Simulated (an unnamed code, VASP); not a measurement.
**Y3NiGe2F3: VASP beside the unnamed code**

```
CELL_PARAMETERS angstrom
3.42041 5.92432 0.00000
-3.42041 5.92432 0.00000
0.00000 0.00000 4.09232
ATOMIC_POSITIONS crystal
F 0.22680 0.77320 0.50000
F 0.77320 0.00000 0.50000
F 0.00000 0.22680 0.50000
Y 0.59630 0.40370 0.00000
Y 0.40370 0.00000 0.00000
Y 0.00000 0.59630 0.00000
Ge 0.33333 0.33334 0.50000
Ge 0.66667 0.66666 0.50000
Ni 0.00000 0.00000 0.00000
```

Alike in both runs: task single point; functional PBE; k mesh 3 × 3 × 5; occupations gaussian, width 0.0531 eV; no spin polarisation.

|  | VASP | unnamed code |
| --- | --- | --- |
| version | VASP 6.6.1 | unnamed code |
| potentials or method | VASP PAW PBE potentials, release 64 (F, Y_sv, Ge_d, Ni) | PAW plane waves |
| plane-wave cutoff (eV) | 520 | 420 |
| valence electrons in the cell | 92 | 100 |

```csv
,VASP,unnamed code,unnamed code less VASP
gap on the k mesh at the Fermi level (eV),none,none,-
pressure (GPa),1.2,1.3,+0.15
"traceless stress, the component that is largest in VASP (GPa)",-6.89,-6.88,+0.009
rms of the force components (eV/Å),0.315,0.317,+0.0023
```

Atom by atom the forces differ by 0.002 eV/Å (rms over components). A gap of «none» marks a metal or a gap that the smearing closes. With one functional, cell and mesh, what is left measures potentials, basis and numerics. VASP's potentials hold 92 valence electrons a cell and the unnamed code's 100, so a difference there can come from the potentials and not from the codes. The unnamed code's warnings: structure snapped to symmetry.

Run times:

|  | VASP | unnamed code |
| --- | --- | --- |
| wall time | not given | 11 s |
| run on | 1 core | 1 thread |
| processor | Intel Xeon Platinum 8488C (Sapphire Rapids) | Arm Neoverse V1 |
| launch command | `mpirun -np 1 vasp_std > vasp.out` | `dft run input.yaml --threads 1 --pin off --max-ram 2560MiB --backend cpu --events-out ev --progress --plain --runs-dir out` |

Each run was timed once on a host shared with other jobs, which can slow it. A time includes anything else that the run computed. The unnamed code was a development build. These times show the scale of the cost.
